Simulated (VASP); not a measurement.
# Ge (Fm-3m) in VASP: further runs, part 2 of 2

VASP 6.6.1.

### 3 Electric field gradients, PBE (volume scaled by 1.03)

The input, INCAR:

```
ALGO = Normal ; EDIFF = 1E-8
ENCUT = 520 ; GGA = PE
ISIF = 2 ; ISMEAR = -1
LASPH = T ; LCHARG = F
LEFG = T ; LREAL = F
LWAVE = F ; NBANDS = 13
NELM = 100 ; PREC = Accurate
SIGMA = 0.08
```

The input, KPOINTS:

```
k-points
0
Gamma
  16 16 16
```

The input, POSCAR:

```
Ge
1.0
    0.0000000000      2.1605055718      2.1605055718
    2.1605055718      0.0000000000      2.1605055718
    2.1605055718      2.1605055718      0.0000000000
Ge
1
Direct
    0.0000000000      0.0000000000      0.0000000000
```

Potentials or basis: VASP PAW PBE potentials, release 64 (Ge_d).

The run is started by

```console
$ cat potpaw_PBE.64/Ge_d/POTCAR > POTCAR
$ mpirun -np 1 vasp_std > vasp.out
```

OUTCAR:

```text
EDIFF = 1E-8
   ENCUT = 520
   GGA = PE
   ISIF = 2
   ISMEAR = -1
   LASPH = T
   LREAL = F
   NELM = 100
   PREC = Accurate

 ion  position               nearest neighbor table
   1  0.000  0.000  0.000-

  LATTYP: Found a face centered cubic cell.
 ALAT       =     4.3210111436

  Lattice vectors:

 A1 = (   0.0000000000,   2.1605055718,   2.1605055718)
 A2 = (   2.1605055718,   0.0000000000,   2.1605055718)
 A3 = (   2.1605055718,   2.1605055718,   0.0000000000)

Analysis of symmetry for initial positions (statically):
=====================================================================
 Subroutine PRICEL returns:
 Original cell was already a primitive cell.

 Routine SETGRP: Setting up the symmetry group for a
 face centered cubic supercell.

 Subroutine GETGRP returns: Found 48 space group operations
 (whereof 48 operations were pure point group operations)
 out of a pool of 48 trial point group operations.

The static configuration has the point symmetry O_h .

Analysis of symmetry for dynamics (positions and initial velocities):
=====================================================================
 Subroutine PRICEL returns:
 Original cell was already a primitive cell.

 Routine SETGRP: Setting up the symmetry group for a
 face centered cubic supercell.

 Subroutine GETGRP returns: Found 48 space group operations
 (whereof 48 operations were pure point group operations)
 out of a pool of 48 trial point group operations.

The dynamic configuration has the point symmetry O_h .

 Subroutine INISYM returns: Found 48 space group operations
[... 161 lines left out ...]
     11      19.7451      0.00000
     12      19.7451      0.00000
     13      20.9040      0.00000
[... 354 lines left out ...]
  band No.  band energies     occupation
      1     -18.6120      2.00000
      2     -18.6078      2.00000
      3     -18.6059      2.00000
      4     -18.5736      2.00000
      5     -18.5702      2.00000
      6      -6.2847      2.00000
      7      12.7602      0.00000
      8      13.3211      0.00000
      9      14.4894      0.00000
     10      18.7833      0.00000
     11      19.9724      0.00000
     12      20.6150      0.00000
     13      22.7452      0.00000

 [... further k-points ...]

------------------------ aborting loop because EDIFF is reached ----------------------------------------

  FORCE on cell =-STRESS in cart. coord.  units (eV):
  Direction    XX          YY          ZZ          XY          YZ          ZX
  --------------------------------------------------------------------------------------
  -------------------------------------------------------------------------------------
  Total       -0.2272331     -0.2272331     -0.2272331     -0.0000000     -0.0000000      0.0000000
  in kB      -18.0503621    -18.0503621    -18.0503621     -0.0000000     -0.0000000      0.0000000
  external PRESSURE =     -18.0503621 kB  Pullay stress =       0.0000000 kB

 VOLUME and BASIS-vectors are now :
 -----------------------------------------------------------------------------
  energy-cutoff  :      520.00
  volume of cell :       20.17
      direct lattice vectors                 reciprocal lattice vectors
     0.000000000  2.160505572  2.160505572    -0.231427313  0.231427313  0.231427313
     2.160505572  0.000000000  2.160505572     0.231427313 -0.231427313  0.231427313
     2.160505572  2.160505572  0.000000000     0.231427313  0.231427313 -0.231427313

 POSITION                                       TOTAL-FORCE (eV/Angst)
 -----------------------------------------------------------------------------------
      0.00000      0.00000      0.00000         0.000000      0.000000      0.000000
 -----------------------------------------------------------------------------------
    total drift:                               -0.000000      0.000000     -0.000000

  FREE ENERGIE OF THE ION-ELECTRON SYSTEM (eV)
  ---------------------------------------------------
  free  energy   TOTEN  =        -4.1894217807 eV

  energy  without entropy=       -4.1784444697  energy(sigma->0) =       -4.18393313

 Electric field gradients (V/A^2)
---------------------------------------------------------------------
 ion       V_xx      V_yy      V_zz      V_xy      V_xz      V_yz
---------------------------------------------------------------------
   1       0.000    -0.000    -0.000    -0.003    -0.003    -0.003
---------------------------------------------------------------------

 Electric field gradients after diagonalization (V/A^2)
 (convention: |V_zz| > |V_xx| > |V_yy|)
----------------------------------------------------------------------
 ion       V_xx      V_yy      V_zz     asymmetry (V_yy - V_xx)/ V_zz
----------------------------------------------------------------------
   1       0.003     0.003    -0.006       0.000
----------------------------------------------------------------------

           NMR quadrupolar parameters

 Cq : quadrupolar parameter    Cq=e*Q*V_zz/h
 eta: asymmetry parameters     (V_yy - V_xx)/ V_zz
 Q  : nuclear electric quadrupole moment in mb (millibarn)
----------------------------------------------------------------------
 ion       Cq(MHz)       eta       Q (mb)
----------------------------------------------------------------------
   1      -0.000       0.000       1.000
----------------------------------------------------------------------
```

Wall time 11 s (1 thread of Intel Xeon 6975P-C (Granite Rapids), shared host); peak memory 0.15 GiB.

Results:

```
Free energy            : -4.1894 eV
Pressure               : -1.8 GPa
Band gap on the k mesh : zero (band 7 reaches 14.46 eV, above the bottom of band 8 at 3.90 eV)
```

Caveat: without QUAD_EFG the Cq values of the log hold for a quadrupole moment of 1 mb, not for the nuclei.

### 4 Electric field gradients, PBE (volume scaled by 1.06)

The input, INCAR:

```
SYSTEM = Ge
PREC = Accurate
ENCUT = 520
EDIFF = 1E-8
ISMEAR = -1
SIGMA = 0.08
LREAL = .FALSE.
LASPH = .TRUE.
NELM = 100
ALGO = Normal
ISIF = 2
LWAVE = .FALSE.
LCHARG = .FALSE.
GGA = PE
LEFG = .TRUE.
NBANDS = 13
```

The input, KPOINTS:

```
regular mesh
0
G
  16 16 16
  0 0 0
```

The input, POSCAR:

```
Ge
1.0
    0.0000000000      2.1812809383      2.1812809383
    2.1812809383      0.0000000000      2.1812809383
    2.1812809383      2.1812809383      0.0000000000
Ge
1
Direct
    0.0000000000      0.0000000000      0.0000000000
```

Potentials or basis: VASP PAW PBE potentials, release 64 (Ge_d).

The run is started by

```console
$ cat potpaw_PBE.64/Ge_d/POTCAR > POTCAR
$ mpirun -np 1 vasp_std > vasp.out
```

OUTCAR:

```text
SYSTEM = Ge
   PREC = Accurate
   ENCUT = 520
   EDIFF = 1E-8
   ISMEAR = -1
   LREAL = .FALSE.
   LASPH = .TRUE.
   NELM = 100
   ISIF = 2
   GGA = PE

 ion  position               nearest neighbor table
   1  0.000  0.000  0.000-

  LATTYP: Found a face centered cubic cell.
 ALAT       =     4.3625618766

  Lattice vectors:

 A1 = (   0.0000000000,   2.1812809383,   2.1812809383)
 A2 = (   2.1812809383,   0.0000000000,   2.1812809383)
 A3 = (   2.1812809383,   2.1812809383,   0.0000000000)

[... 587 lines left out ...]
    total drift:                               -0.000000      0.000000      0.000000

  FREE ENERGIE OF THE ION-ELECTRON SYSTEM (eV)
  ---------------------------------------------------
  free  energy   TOTEN  =        -4.1801486173 eV

  energy  without entropy=       -4.1687876198  energy(sigma->0) =       -4.17446812

 Electric field gradients (V/A^2)
---------------------------------------------------------------------
 ion       V_xx      V_yy      V_zz      V_xy      V_xz      V_yz
---------------------------------------------------------------------
   1      -0.000    -0.000    -0.000    -0.002    -0.002    -0.002
---------------------------------------------------------------------

 Electric field gradients after diagonalization (V/A^2)
 (convention: |V_zz| > |V_xx| > |V_yy|)
----------------------------------------------------------------------
 ion       V_xx      V_yy      V_zz     asymmetry (V_yy - V_xx)/ V_zz
----------------------------------------------------------------------
   1       0.002     0.002    -0.004       0.000
----------------------------------------------------------------------

           NMR quadrupolar parameters

 Cq : quadrupolar parameter    Cq=e*Q*V_zz/h
 eta: asymmetry parameters     (V_yy - V_xx)/ V_zz
 Q  : nuclear electric quadrupole moment in mb (millibarn)
----------------------------------------------------------------------
 ion       Cq(MHz)       eta       Q (mb)
----------------------------------------------------------------------
   1      -0.000       0.000       1.000
----------------------------------------------------------------------
```

stdout:

```text
POSCAR found type information on POSCAR Ge
 POSCAR found :  1 types and       1 ions
 scaLAPACK will be used
 LDA part: xc-table for (Slater+PW92), standard interpolation
 POSCAR, INCAR and KPOINTS ok, starting setup
 FFT: planning ... GRIDC
 FFT: planning ... GRID_SOFT
 FFT: planning ... GRID
 WAVECAR not read
 entering main loop
ion   1
```

Run time: 11 s. Hardware: 1 thread of Intel Xeon 6975P-C (Granite Rapids), shared host; peak memory 0.15 GiB.

What came out:

- Free energy: -4.1801 eV
- Pressure: -3.3 GPa
- Band gap on the k mesh: zero (band 7 reaches 13.91 eV, above the bottom of band 8 at 3.68 eV)

Caveat: without QUAD_EFG the Cq values of the log hold for a quadrupole moment of 1 mb, not for the nuclei.

### 5 Overview

```csv
cell,gap on the mesh (eV),pressure (GPa)
"a = 3.025 Å, angles 60.0°, 1 atom",none,0.0
"a = 3.055 Å, angles 60.0°, 1 atom",none,-1.8
"a = 3.085 Å, angles 60.0°, 1 atom",none,-3.3
```

Alike in all rows: task electric field gradients; level PBE; potentials or basis VASP PAW PBE potentials, release 64 (Ge_d); no spin polarisation; k mesh 16 × 16 × 16; cutoff (eV) 520; smearing fermi-dirac 0.08 eV.

Absolute energies hang on the potentials; compare differences alone.
